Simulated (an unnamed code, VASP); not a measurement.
**YN in VASP and in the unnamed code**

INCAR

```
PREC = Accurate
ENCUT = 600
EDIFF = 1E-6
ISMEAR = -1
SIGMA = 0.1
LREAL = F
LASPH = T
NELM = 200
ALGO = Normal
ISIF = 2
LWAVE = F
LCHARG = F
ISPIN = 2
MAGMOM = 1 0
LORBIT = 11
LMAXMIX = 4
GGA = PE
NBANDS = 19
GGA_COMPAT = F
```

File KPOINTS:

```
Automatic mesh
0
Gamma
  1 1 1
```

Contents of POSCAR:

```
YN
1.0
    0.0000000000      2.4500000000      2.4500000000
    2.4500000000      0.0000000000      2.4500000000
    2.4500000000      2.4500000000      0.0000000000
Y N
1 1
Direct
    0.0091751000      0.0283928000     -0.0131583000
    0.4965661000      0.4968691000      0.5159321000
```

Input for the unnamed code:

```yaml
crystal:
  lattice:
    - [0, 2.45, 2.45]
    - [2.45, 0, 2.45]
    - [2.45, 2.45, 0]
  atoms:
    - { symbol: "Y", position: [0.0091751, 0.0283928, -0.0131583], spin: 1.0 }
    - { symbol: "N", position: [0.4965661, 0.4968691, 0.5159321] }
hamiltonian:
  xc: pbe
  pseudopotentials: { kind: paw, source: dft, level: accurate }
magnetization:
  spin_polarized: true
kpoints:
  mp_grid: { grid: [1, 1, 1], shift: [0, 0, 0] }
scf:
  occupations: { method: fermi_dirac }
  convergence: { dm_fallback: { after: 1, dr2: "1e-12 eV" } }
```

Alike in both runs: task single point; functional PBE; k mesh 1 × 1 × 1; collinear spin.

```csv
,VASP,unnamed code
version,VASP 6.6.1,unnamed-code development build
potentials or method,"VASP PAW PBE potentials, release 64 (Y_sv, N)","PAW hard accurate, scalar-relativistic"
plane-wave cutoff (eV),600,900
occupations,"fermi-dirac, width 0.1 eV",fermi-dirac
```

|  | VASP | unnamed code | unnamed code less VASP |
| --- | --- | --- | --- |
| net moment per atom (μB) | 0.00 | 0.01 | +0.005 |
| size of the moment on the site where the two differ most (μB) | 0.00 | 0.58 | +0.580 |

Site moments also hang on the region over which each program counts them. The unnamed code's warnings: seeded moment not kept, stability check not made.

The k mesh is coarse, so the values compare programs but aren't converged.
